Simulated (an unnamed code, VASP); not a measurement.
**One calculation of NaAg2I3, two programs**

The input INCAR:

```
SYSTEM = NaAg2I3
PREC     = Accurate       ! precision mode
ENCUT    = 600            ! plane-wave cutoff, eV
EDIFF    = 1E-6           ! SCF threshold, eV
ISMEAR   = 0              ! smearing method
SIGMA    = 0.1            ! smearing width, eV
LREAL    = .FALSE.        ! projectors in reciprocal space
LASPH    = .TRUE.         ! aspherical terms in the spheres
NELM     = 80             ! most SCF steps
ALGO     = Normal         ! electronic algorithm
ISIF     = 3              ! what is computed and relaxed
LWAVE    = .FALSE.        ! write WAVECAR
LCHARG   = .FALSE.        ! write CHGCAR
GGA      = PE             ! functional
IBRION   = 2              ! ionic algorithm
NSW      = 90             ! ionic steps
EDIFFG   = -0.04          ! ionic threshold
```

The input KPOINTS:

```
regular mesh
0
G
  3 3 3
  0 0 0
```

The input POSCAR:

```
NaAg2I3
1.0
    3.1320189200      1.8082719700      5.9435859500
   -3.1320189200      1.8082719700      5.9435859500
    0.0000000000     -3.6165439400      5.9435859500
Na Ag I
1 2 3
Direct
    0.5000000000      0.5000000000      0.5000000000
    0.8010521900      0.8010521900      0.8010521900
    0.1989478100      0.1989478100      0.1989478100
    0.5000000000      0.5000000000      0.0000000000
    0.0000000000      0.5000000000      0.5000000000
    0.5000000000      0.0000000000      0.5000000000
```

Input for the unnamed code:

```yaml
crystal:
  lattice:
    - [3.13201892, 1.80827197, 5.94358595]
    - [-3.13201892, 1.80827197, 5.94358595]
    - [0.0, -3.61654394, 5.94358595]
  atoms:
    - { symbol: Na, position: [0.5, 0.5, 0.5] }
    - { symbol: Ag, position: [0.80105219, 0.80105219, 0.80105219] }
    - { symbol: Ag, position: [0.19894781, 0.19894781, 0.19894781] }
    - { symbol: I, position: [0.5, 0.5, 0.0] }
    - { symbol: I, position: [0.0, 0.5, 0.5] }
    - { symbol: I, position: [0.5, 0.0, 0.5] }
basis:
  ecutwfc: 420
kpoints:
  mp_grid: { grid: [3, 3, 3] }
hamiltonian:
  xc: pbe
scf:
  occupations: { method: gaussian, width: 0.1 }
  lower_state_search: "off"
output:
  forces: true
  stress: true
  eigenvalues: true
relax:
  adjacent_minimum: "off"
  f_tol: 0.04
  max_steps: 70
  cell: { stress_tol: 0.4 }
```

Alike in both runs: task relaxation of cell and atoms; functional PBE; k mesh 3 × 3 × 3; occupations gaussian, width 0.1 eV; no spin polarisation.

|  | VASP | unnamed code |
| --- | --- | --- |
| version | VASP 6.6.1 | unnamed code |
| potentials or method | VASP PAW PBE potentials, release 64 (Na_pv, Ag, I), cutoff 600 eV | scalar-relativistic, plane waves, PAW |
| valence electrons in the cell | 50 | 98 |

```csv
,VASP,unnamed code,unnamed code less VASP
"gap on the k mesh at the Fermi level, each at its own relaxed structure (eV)",1.28,1.28,+0.004
relaxed volume (Å³/atom),52.57,53.12,+0.551
relaxed length of the cell vector where the two differ most in proportion (Å),6.856,6.873,+0.0167
```

VASP's potentials hold 50 valence electrons a cell and the unnamed code's 98, so a difference there can come from the potentials and not from the codes.

Spin-orbit coupling is off throughout. Noted on VASP's run: the volume moved by over 15 %.

Cost of the runs:

- unnamed code: 99 s of wall time on 1 thread of an Arm Neoverse V2, started by `dft run input.yaml --threads 1 --pin off --max-ram 2560MiB --backend cpu --events-out ev --progress --plain --runs-dir out`.

Each run was timed once on a shared host, so it is rough. The unnamed code's time covers its whole relaxation, of 22 steps. The unnamed code was a development build.
